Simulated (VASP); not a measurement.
AgCl, 2 atoms in the cell. The structure is cubic, space group Fm-3m (No. 225). Conventional cell: a = 5.545 Å, b = 5.545 Å, c = 5.545 Å, α = 90.00°, β = 90.00°, γ = 90.00°. Ag (site symmetry m-3m) has 6 Cl at 2.77 Å within 3.7 Å. Within 3.7 Å of Cl (site symmetry m-3m) lie 6 Ag at 2.77 Å. 

* Program: VASP 6.6.1
* Task: single point
* Functional: LDA
* Potentials or basis: VASP PAW LDA potentials, release 64 (Ag, Cl)
* Cutoff: 500 eV
* k mesh: 6 × 6 × 6
* Occupations: gaussian, width 0.1 eV
* Spin: no spin polarisation
* Dipole correction: no
* Further INCAR settings: ALGO = Normal; EDIFF = 1e-06; NBANDS = 16

Potentials or basis: VASP PAW LDA potentials, release 64 (Ag, Cl).

Command:

```bash
$ cat potpaw_LDA.64/Ag/POTCAR potpaw_LDA.64/Cl/POTCAR > POTCAR
$ mpirun -np 1 vasp_std > vasp.out
```

Hardware: 1 thread of Intel(R) Xeon(R) Processor (Emerald Rapids), with other jobs on the host.

Task: How long does it take, and how much memory?

Result: It took 16 s on 1 thread of Intel(R) Xeon(R) Processor (Emerald Rapids) (shared host), peak memory 0.15 GiB. Counts: scf iterations 11, k points 16.
